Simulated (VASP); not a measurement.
Write the native input for VASP 6.6.1 that does the following.

- Task: single point
- Functional: r2SCAN
- Potentials or basis: VASP PAW PBE potentials, release 64 (Y_sv, N)
- Cutoff: 660 eV
- k mesh: 8 × 8 × 8
- Occupations: gaussian, width 0.01 eV
- Spin: no spin polarisation
- Dipole correction: no
- Further INCAR settings: ALGO = Normal; EDIFF = 1e-06; NBANDS = 15

Crystal: YN.

```
Y N
1.0
     0.00000    2.64799    2.64799
     2.64799    0.00000    2.64799
     2.64799    2.64799    0.00000
Y N
1 1
Direct
  0.00000 0.00000 0.00000
  0.25000 0.25000 0.25000
```

One way to write it, as run:

POSCAR

```
YN
1.0
    0.0000000000      2.6479930000      2.6479930000
    2.6479930000      0.0000000000      2.6479930000
    2.6479930000      2.6479930000      0.0000000000
Y N
1 1
Direct
    0.0000000000      0.0000000000      0.0000000000
    0.2500000000      0.2500000000      0.2500000000
```

INCAR.step1

```
ALGO = Normal
EDIFF = 1E-5
ENCUT = 660
GGA = PE
GGA_COMPAT = F
ISMEAR = 0
LASPH = T
LCHARG = F
LREAL = F
LWAVE = T
NBANDS = 15
NELM = 120
PREC = Accurate
SIGMA = 0.01
```

INCAR.step2

```
ALGO = Normal
EDIFF = 1E-6
ENCUT = 660
GGA_COMPAT = F
ISIF = 2
ISMEAR = 0
ISTART = 1
LASPH = T
LCHARG = F
LMIXTAU = T
LREAL = F
LWAVE = F
METAGGA = R2SCAN
NBANDS = 15
NELM = 120
PREC = Accurate
SIGMA = 0.01
```

KPOINTS

```
k-points
0
Gamma
  8 8 8
```

Potentials or basis: VASP PAW PBE potentials, release 64 (Y_sv, N).

Command:

```sh
$ cat potpaw_PBE.64/Y_sv/POTCAR potpaw_PBE.64/N/POTCAR > POTCAR
$ cp INCAR.step1 INCAR
$ mpirun -np 1 vasp_std > vasp.out
$ cp INCAR.step2 INCAR
$ mpirun -np 1 vasp_std > vasp.out
```

Results of the run:

- Pressure: -1.9 GPa
- Band gap on the k mesh: 2.47 eV, indirect (least direct gap 2.57 eV)

Caveat: the PAW data sets were made with another functional, which shifts forces and pressure a little.

Wall time 87 s on 1 thread of Intel(R) Xeon(R) Platinum 8488C (Sapphire Rapids), on a shared host, peak memory 0.21 GiB.
